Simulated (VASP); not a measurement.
# Rh (Cmcm) in VASP: notebook, part 2 of 2

VASP 6.6.1. Earlier steps stand in the parts before.

## 3. Single point, PBE (atoms displaced along a vibrational mode)

The input, INCAR:

```
SYSTEM = Rh
  PREC = Accurate
  ENCUT = 520
  EDIFF = 1E-7
  ISMEAR = 0
  SIGMA = 0.15
  LREAL = .FALSE.
  LASPH = .TRUE.
  NELM = 100
  ALGO = Fast
  ISIF = 2
  LWAVE = .FALSE.
  LCHARG = .FALSE.
  GGA = PE
  NBANDS = 22
```

The input, KPOINTS:

```
regular mesh
0
G
  18 18 12
  0 0 0
```

The input, POSCAR:

```
Rh
1.0
    0.0000000000     -1.9015500000     -1.9015500000
    0.0000000000      1.9015500000     -1.9015500000
    3.8031000000      0.0000000000      0.0000000000
Rh
2
Direct
    0.4921116984      0.5078883016      0.5000000000
    0.0078883016     -0.0078883016      0.0000000000
```

Potentials or basis: VASP PAW PBE potentials, release 64 (Rh_pv).

On the command line:

```bash
$ cat potpaw_PBE.64/Rh_pv/POTCAR > POTCAR
$ mpirun -np 1 vasp_std > vasp.out
```

OUTCAR:

```text
SYSTEM = Rh
   PREC = Accurate
   ENCUT = 520
   EDIFF = 1E-7
   ISMEAR = 0
   LREAL = .FALSE.
   LASPH = .TRUE.
   NELM = 100
   ISIF = 2
   GGA = PE

 ion  position               nearest neighbor table
   1  0.492  0.508  0.500-   2 2.65   2 2.65   2 2.69   2 2.69   2 2.69   2 2.69   2 2.73   2 2.73

   2  0.008  0.992  0.000-   1 2.65   1 2.65   1 2.69   1 2.69   1 2.69   1 2.69   1 2.73   1 2.73

  LATTYP: Found a simple tetragonal cell.
 ALAT       =     2.6891977995
 C/A-ratio  =     1.4142135624

  Lattice vectors:

 A1 = (   0.0000000000,  -1.9015500000,  -1.9015500000)
 A2 = (   0.0000000000,   1.9015500000,  -1.9015500000)
 A3 = (   3.8031000000,   0.0000000000,   0.0000000000)

Analysis of symmetry for initial positions (statically):
=====================================================================
 Subroutine PRICEL returns:
 Original cell was already a primitive cell.

 Routine SETGRP: Setting up the symmetry group for a
 simple tetragonal supercell.

 Subroutine GETGRP returns: Found  8 space group operations
 (whereof  4 operations were pure point group operations)
 out of a pool of 16 trial point group operations.

The static configuration has the point symmetry C_2v.
 The point group associated with its full space group is D_2h.

Analysis of symmetry for dynamics (positions and initial velocities):
=====================================================================
 Subroutine PRICEL returns:
 Original cell was already a primitive cell.

 Routine SETGRP: Setting up the symmetry group for a
 simple tetragonal supercell.

 Subroutine GETGRP returns: Found  8 space group operations
 (whereof  4 operations were pure point group operations)
 out of a pool of 16 trial point group operations.

The dynamic configuration has the point symmetry C_2v.
 The point group associated with its full space group is D_2h.

 Subroutine INISYM returns: Found  8 space group operations
 (whereof  4 operations are pure point group operations),
 and found     1 'primitive' translations

----------------------------------------------------------------------------------------

[... 107 lines left out ...]
   ISMEAR =     0;   SIGMA  =   0.15  broadening in eV -4-tet -1-fermi 0-gaus
   EFERMI_NEDOS =   21; number of points for ismear=-14 and -15
   IALGO  =     68    algorithm
   IMIX   =      4    mixing-type and parameters
     AMIX     =   0.40;   BMIX     =  1.00
     AMIX_MAG =   1.60;   BMIX_MAG =  1.00
  volume/ion in A,a.u.               =      13.75        92.80
  Fermi-wavevector in a.u.,A,eV,Ry     =   1.685211  3.184586 38.639656  2.839935
  Thomas-Fermi vector in A             =   2.768095
   LORBIT       =      0    0 simple, 1 ext, 2 COOP (PROOUT), +10 PAW based schemes
   GGA     = PE    functional components
   LHFCALC =     F    Hartree Fock is set to
   AEXX    =    0.0000 exact exchange contribution
   IVDW    =     0    specifies the selected vdW correction
   LEPSILON=     F    determine dielectric tensor
   LRPA    =     F    only Hartree local field effects (RPA)
 non-spin polarized calculation
 RMM-DIIS sequential band-by-band and
 Gauss-broadening in eV      SIGMA  =   0.15
  energy-cutoff  :      520.00
  volume of cell :       27.50
 maximum number of plane-waves:       776
   NGX = 11   NGY = 11   NGZ = 15

 number of electron      30.0000008 magnetization

 Free energy of the ion-electron system (eV)
  ---------------------------------------------------
  ext. energy  EPLUGINS =         0.00000000
  ---------------------------------------------------
  free energy    TOTEN  =       -14.50940244 eV

  energy without entropy =      -14.48049323  energy(sigma->0) =      -14.49494783

 E-fermi :  11.9007     XC(G=0): -14.0300

 val. band max:       11.9001266501   @ k =   0.4444   0.0000   0.4167
 cond. band min:      11.9011602208   @ k =   0.3889   0.3333   0.5000
 fundamental gap:      0.0010335707
 Fermi energy:        11.9006972819

 k-point     1 :       0.0000    0.0000    0.0000
  band No.  band energies     occupation
      1     -35.1758      2.00000
      2     -34.7511      2.00000
      3     -34.7473      2.00000
      4     -34.4824      2.00000
      5     -34.4809      2.00000
      6     -34.4805      2.00000
[... 589 lines left out ...]
     21      27.0361      0.00000
     22      28.5197      0.00000

 [... further k-points ...]
[... 5 lines left out ...]
  --------------------------------------------------------------------------------------
  -------------------------------------------------------------------------------------
  Total        1.0713794      1.0809236      0.9957599      0.0000000      0.0000000      0.0000000
  in kB       62.4123640     62.9683553     58.0072098      0.0000000      0.0000000      0.0000000
  external PRESSURE =      61.1293097 kB  Pullay stress =       0.0000000 kB

 VOLUME and BASIS-vectors are now :
 -----------------------------------------------------------------------------
  energy-cutoff  :      520.00
  volume of cell :       27.50
      direct lattice vectors                 reciprocal lattice vectors
     0.000000000 -1.901550000 -1.901550000     0.000000000 -0.262943388 -0.262943388
     0.000000000  1.901550000 -1.901550000     0.000000000  0.262943388 -0.262943388
     3.803100000  0.000000000  0.000000000     0.262943388  0.000000000  0.000000000

 POSITION                                       TOTAL-FORCE (eV/Angst)
 -----------------------------------------------------------------------------------
      1.90155      0.03000     -1.90155         0.000000     -0.398579      0.000000
      0.00000      1.87155     -1.90155         0.000000      0.398579      0.000000
 -----------------------------------------------------------------------------------
    total drift:                                0.000000     -0.000000      0.000000

  FREE ENERGIE OF THE ION-ELECTRON SYSTEM (eV)
  ---------------------------------------------------
  free  energy   TOTEN  =       -14.5094024357 eV

  energy  without entropy=      -14.4804932253  energy(sigma->0) =      -14.49494783
```

OSZICAR:

```text
N       E                     dE             d eps       ncg     rms          rms(c)
DAV:   1     0.327992718945E+03    0.32799E+03   -0.18422E+04 28060   0.156E+03
DAV:   2    -0.816141710405E+01   -0.33615E+03   -0.32430E+03 29138   0.474E+02
DAV:   3    -0.154532525985E+02   -0.72918E+01   -0.72518E+01 32948   0.785E+01
DAV:   4    -0.155057597053E+02   -0.52507E-01   -0.52502E-01 30840   0.677E+00
DAV:   5    -0.155066851166E+02   -0.92541E-03   -0.92540E-03 33164   0.911E-01    0.144E+01
RMM:   6    -0.145467221507E+02    0.95996E+00   -0.21215E+00 28669   0.124E+01    0.511E+00
RMM:   7    -0.145157095710E+02    0.31013E-01   -0.11006E-01 29296   0.269E+00    0.221E+00
RMM:   8    -0.145106650947E+02    0.50445E-02   -0.23120E-02 30239   0.146E+00    0.483E-01
RMM:   9    -0.145094074745E+02    0.12576E-02   -0.27196E-03 32293   0.486E-01    0.494E-02
RMM:  10    -0.145094025637E+02    0.49108E-05   -0.29647E-04 32328   0.181E-01    0.203E-02
RMM:  11    -0.145094040591E+02   -0.14954E-05   -0.46901E-05 33443   0.802E-02    0.920E-03
RMM:  12    -0.145094012541E+02    0.28050E-05   -0.15031E-05 33779   0.442E-02    0.413E-03
RMM:  13    -0.145094024300E+02   -0.11759E-05   -0.47127E-06 33603   0.251E-02    0.114E-03
RMM:  14    -0.145094021952E+02    0.23474E-06   -0.15500E-06 32792   0.128E-02    0.699E-04
RMM:  15    -0.145094024847E+02   -0.28950E-06   -0.31194E-07 22358   0.648E-03    0.297E-04
RMM:  16    -0.145094024357E+02    0.48974E-07   -0.11671E-07 19415   0.376E-03
   1 F= -.14509402E+02 E0= -.14494948E+02  d E =-.289092E-01
```

It took 3.4 min on 1 thread of Intel Xeon Platinum 8375C at 2.90GHz (Ice Lake), shared host; peak memory 0.38 GiB.

Results:

```yaml
Free_energy: -14.5094 eV
Pressure: 6.1 GPa
Largest_force: 0.399 eV/Å
Band_gap_on_the_k_mesh: zero (bands 15 and 16 overlap by 2.43 eV)
```

Forces in eV/Å, atoms in the order of the input:
```
Rh   0.000 -0.399  0.000
Rh   0.000  0.399  0.000
```

Stress tensor (GPa, compression positive):
```
6.24 0.00 0.00
0.00 6.30 0.00
0.00 0.00 5.80
```

Levels at points of the mesh, in eV from the Fermi level:
```tsv
k point	band 13	band 14	band 15	band 16	band 17	band 18
(0.00, 0.00, 0.00)	-1.01	-0.98	0.53	0.96	0.99	3.26
(0.50, 0.00, 0.00)	-1.91	-1.86	-1.25	-0.93	2.93	3.19
(0.50, 0.50, 0.00)	0.97	0.98	0.98	0.99	3.26	3.31
(0.00, 0.00, 0.50)	-1.45	-1.45	-1.44	-1.44	-0.26	-0.26
(0.50, 0.00, 0.50)	0.52	0.52	0.55	0.55	0.79	0.79
(0.50, 0.50, 0.50)	-1.20	-1.20	0.99	0.99	9.54	9.54
```

Caveat: the cell differs from its parent crystal (atoms displaced along a vibrational mode); the cell stands under pressure.
